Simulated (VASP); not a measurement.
# RaSe in VASP: single point with PBE

Aim: the single point of RaSe with PBE.

Program: VASP 6.6.1. These are calculated values, not measurements. Logs are shortened: lines on timing, memory, paths and dates and some standing lists are left out, and cuts for length are marked.

## (1) The cell of the first run

The cell holds a slab with vacuum, 4 atoms: a = 5.486 Å, b = 5.486 Å, c = 17.637 Å, α = 90.00°, β = 90.00°, γ = 120.00°.

## (2) Single point, PBE

The input, POSCAR:

```
RaSe
1.0
    5.4859068978      0.0000000000      0.0000000000
   -2.7429534489      4.7509347363      0.0000000000
    0.0000000000      0.0000000000     17.6374523593
Ra Se
2 2
Direct
    0.3333333333      0.6666666667      0.2500000000
    0.6666666667      0.3333333333      0.7500000000
    0.3333333333      0.6666666667      0.7500000000
    0.6666666667      0.3333333333      0.2500000000
```

The input, INCAR.step1:

```
PREC = Accurate
ENCUT = 520
EDIFF = 1E-7
ISMEAR = 0
SIGMA = 0.05
LREAL = False
LASPH = True
NELM = 100
ALGO = Normal
ISIF = 2
LWAVE = False
LCHARG = True
GGA = PE
NBANDS = 24
```

The input, KPOINTS.step1:

```
regular mesh
0
Gamma
  6 6 2
```

The input, INCAR.step2:

```
PREC = Accurate
ENCUT = 520
EDIFF = 1E-7
ISMEAR = -5
SIGMA = 0.05
LREAL = False
LASPH = True
NELM = 100
ALGO = Normal
ISIF = 2
LWAVE = False
LCHARG = False
GGA = PE
LORBIT = 10
NEDOS = 1001
ICHARG = 11
```

The input, KPOINTS.step2:

```
regular mesh
0
Gamma
  9 9 3
```

Potentials or basis: VASP PAW PBE potentials, release 64 (Ra_sv, Se).

On the command line:

```sh
$ cat potpaw_PBE.64/Ra_sv/POTCAR potpaw_PBE.64/Se/POTCAR > POTCAR
$ cp INCAR.step1 INCAR
$ cp KPOINTS.step1 KPOINTS
$ mpirun -np 1 vasp_std > vasp.out
$ cp INCAR.step2 INCAR
$ cp KPOINTS.step2 KPOINTS
$ mpirun -np 1 vasp_std > vasp.out
```

OUTCAR:

```text
PREC = Accurate
   ENCUT = 520
   EDIFF = 1E-7
   ISMEAR = -5
   LREAL = False
   LASPH = True
   NELM = 100
   ISIF = 2
   GGA = PE
   LORBIT = 10
   ICHARG = 11

 ion  position               nearest neighbor table
   1  0.333  0.667  0.250-   4 3.17   4 3.17   4 3.17
   2  0.667  0.333  0.750-   3 3.17   3 3.17   3 3.17
   3  0.333  0.667  0.750-   2 3.17   2 3.17   2 3.17
   4  0.667  0.333  0.250-   1 3.17   1 3.17   1 3.17

  LATTYP: Found a hexagonal cell.
 ALAT       =     5.4859068978
 C/A-ratio  =     3.2150477009

  Lattice vectors:

 A1 = (   5.4859068978,   0.0000000000,   0.0000000000)
 A2 = (  -2.7429534489,   4.7509347363,   0.0000000000)
 A3 = (   0.0000000000,   0.0000000000,  17.6374523593)

Analysis of symmetry for initial positions (statically):
=====================================================================
 Subroutine PRICEL returns:
 Original cell was already a primitive cell.

 Routine SETGRP: Setting up the symmetry group for a
 hexagonal supercell.

 Subroutine GETGRP returns: Found 24 space group operations
 (whereof 12 operations were pure point group operations)
 out of a pool of 24 trial point group operations.

The static configuration has the point symmetry D_3d.
 The point group associated with its full space group is D_6h.

Analysis of symmetry for dynamics (positions and initial velocities):
=====================================================================
 Subroutine PRICEL returns:
 Original cell was already a primitive cell.

 Routine SETGRP: Setting up the symmetry group for a
 hexagonal supercell.

 Subroutine GETGRP returns: Found 24 space group operations
 (whereof 12 operations were pure point group operations)
 out of a pool of 24 trial point group operations.

The dynamic configuration has the point symmetry D_3d.
 The point group associated with its full space group is D_6h.

 Subroutine INISYM returns: Found 24 space group operations
 (whereof 12 operations are pure point group operations),
 and found     1 'primitive' translations

----------------------------------------------------------------------------------------

                                     Primitive cell

  volume of cell :     459.6882

  direct lattice vectors                    reciprocal lattice vectors
     5.485906898  0.000000000  0.000000000     0.182285266  0.105242448  0.000000000
[... 100 lines left out ...]
   TEBEG  =    0.0;   TEEND  =   0.0 temperature during run
   PSTRESS=    0.0 pullay stress
   NELECT =      32.0000    total number of electrons
   NUPDOWN=      -1.0000    fix difference up-down
   EMIN   =  10.00;   EMAX   =-10.00  energy-range for DOS
   EFERMI =   0.00;   METHOD = LEGACY
   ISMEAR =    -5;   SIGMA  =   0.05  broadening in eV -4-tet -1-fermi 0-gaus
   EFERMI_NEDOS =   21; number of points for ismear=-14 and -15
   IALGO  =     38    algorithm
   IMIX   =      4    mixing-type and parameters
     AMIX     =   0.40;   BMIX     =  1.00
     AMIX_MAG =   1.60;   BMIX_MAG =  1.00
  volume/ion in A,a.u.               =     114.92       775.53
  Fermi-wavevector in a.u.,A,eV,Ry     =   0.673447  1.272631  6.170670  0.453531
  Thomas-Fermi vector in A             =   1.749870
   LORBIT       =     10    0 simple, 1 ext, 2 COOP (PROOUT), +10 PAW based schemes
   GGA     = PE    functional components
   LHFCALC =     F    Hartree Fock is set to
   AEXX    =    0.0000 exact exchange contribution
   IVDW    =     0    specifies the selected vdW correction
   LEPSILON=     F    determine dielectric tensor
   LRPA    =     F    only Hartree local field effects (RPA)
 non-spin polarized calculation
 Fermi weights with tetrahedron method with Bloechl corrections
  energy-cutoff  :      520.00
  volume of cell :      459.69
 maximum number of plane-waves:     12419
 NGX is ok and might be reduce to    42

 number of electron      31.9999998 magnetization

 Free energy of the ion-electron system (eV)
  ---------------------------------------------------
  ext. energy  EPLUGINS =         0.00000000
  ---------------------------------------------------
  free energy    TOTEN  =       -15.04723295 eV

  energy without entropy =      -15.04723295  energy(sigma->0) =      -15.04723295

 E-fermi :  -1.8335     XC(G=0):  -4.0911

 val. band max:       -1.8386162524   @ k =   0.3333   0.3333   0.0000
 cond. band min:      -0.0429450222   @ k =   0.0000   0.0000   0.0000
 fundamental gap:      1.7956712302
 Fermi energy:        -1.8335194137

 k-point     1 :       0.0000    0.0000    0.0000
  band No.  band energies     occupation
      1     -30.9915      2.00000
      2     -30.9914      2.00000
      3     -12.9478      2.00000
      4     -12.9478      2.00000
      5     -12.6888      2.00000
      6     -12.6888      2.00000
[... 541 lines left out ...]
     19       1.5068      0.00000
     20       1.5570      0.00000

------------------------ aborting loop because EDIFF is reached ----------------------------------------

  FORCE on cell =-STRESS in cart. coord.  units (eV):
  Direction    XX          YY          ZZ          XY          YZ          ZX
  --------------------------------------------------------------------------------------
  -------------------------------------------------------------------------------------
  Total       -0.0309013     -0.0309013     -0.0508122     -0.0000000     -0.0000000      0.0000000
  in kB       -0.1077020     -0.1077020     -0.1770988     -0.0000000     -0.0000000      0.0000000
  external PRESSURE =      -0.1308342 kB  Pullay stress =       0.0000000 kB

 VOLUME and BASIS-vectors are now :
 -----------------------------------------------------------------------------
  energy-cutoff  :      520.00
  volume of cell :      459.69
      direct lattice vectors                 reciprocal lattice vectors
     5.485906898  0.000000000  0.000000000     0.182285266  0.105242448  0.000000000
    -2.742953449  4.750934736  0.000000000     0.000000000  0.210484895  0.000000000
     0.000000000  0.000000000 17.637452359     0.000000000  0.000000000  0.056697531

 POSITION                                       TOTAL-FORCE (eV/Angst)
 -----------------------------------------------------------------------------------
     -0.00000      3.16729      4.40936        -0.000000      0.000000      0.000000
      2.74295      1.58364     13.22809         0.000000     -0.000000      0.000000
     -0.00000      3.16729     13.22809        -0.000000     -0.000000      0.000000
      2.74295      1.58364      4.40936         0.000000      0.000000      0.000000
 -----------------------------------------------------------------------------------
    total drift:                                0.000000     -0.000000      0.000000

  FREE ENERGIE OF THE ION-ELECTRON SYSTEM (eV)
  ---------------------------------------------------
  free  energy   TOTEN  =       -15.0472329473 eV

  energy  without entropy=      -15.0472329473  energy(sigma->0) =      -15.04723295

 total charge

# of ion       s       p       d       f       tot
--------------------------------------------------
    1        1.985   5.287   0.186   0.031   7.489
    2        1.985   5.287   0.186   0.031   7.489
    3        1.438   2.425   0.003   0.000   3.866
    4        1.438   2.425   0.003   0.000   3.866
--------------------------------------------------
tot          6.847  15.424   0.377   0.062  22.711
```

OUTCAR.step1:

```text
PREC = Accurate
   ENCUT = 520
   EDIFF = 1E-7
   ISMEAR = 0
   LREAL = False
[... 597 lines left out ...]
     -0.00000      3.16729      4.40936         0.000000     -0.000000      0.000000
      2.74295      1.58364     13.22809        -0.000000      0.000000      0.000000
     -0.00000      3.16729     13.22809         0.000000     -0.000000      0.000000
      2.74295      1.58364      4.40936        -0.000000      0.000000      0.000000
 -----------------------------------------------------------------------------------
    total drift:                                0.000000     -0.000000      0.000000

  FREE ENERGIE OF THE ION-ELECTRON SYSTEM (eV)
  ---------------------------------------------------
  free  energy   TOTEN  =       -15.0467927428 eV

  energy  without entropy=      -15.0467927428  energy(sigma->0) =      -15.04679274
```

OSZICAR.step1:

```text
N       E                     dE             d eps       ncg     rms          rms(c)
DAV:   1     0.257921401482E+03    0.25792E+03   -0.10590E+04   728   0.959E+02
DAV:   2     0.246639493450E+02   -0.23326E+03   -0.22021E+03  1040   0.214E+02
DAV:   3    -0.162002440066E+02   -0.40864E+02   -0.40702E+02   832   0.876E+01
DAV:   4    -0.179948071208E+02   -0.17946E+01   -0.17927E+01  1072   0.215E+01
[... 17 lines left out ...]
DAV:  22    -0.150467908990E+02   -0.99854E-05   -0.14075E-05   736   0.198E-02    0.658E-02
DAV:  23    -0.150467930422E+02   -0.21432E-05   -0.58265E-06  1136   0.899E-03    0.118E-01
DAV:  24    -0.150467921430E+02    0.89918E-06   -0.68859E-06   744   0.123E-02    0.449E-02
DAV:  25    -0.150467926905E+02   -0.54753E-06   -0.15335E-06   880   0.512E-03    0.156E-02
DAV:  26    -0.150467927428E+02   -0.52246E-07   -0.72048E-08   616   0.142E-03
   1 F= -.15046793E+02 E0= -.15046793E+02  d E =-.144463E-14
```

It took 6.4 min on 1 thread of Intel Xeon 6975P-C (Granite Rapids), shared host; peak memory 0.65 GiB.

Results:

* Valence electrons inside the program's atomic spheres: Ra 7.49; Se 3.87

Caveat: there is no dipole correction, which matters where the two faces differ; spin-orbit coupling is left out, which moves the levels of the heavy elements.
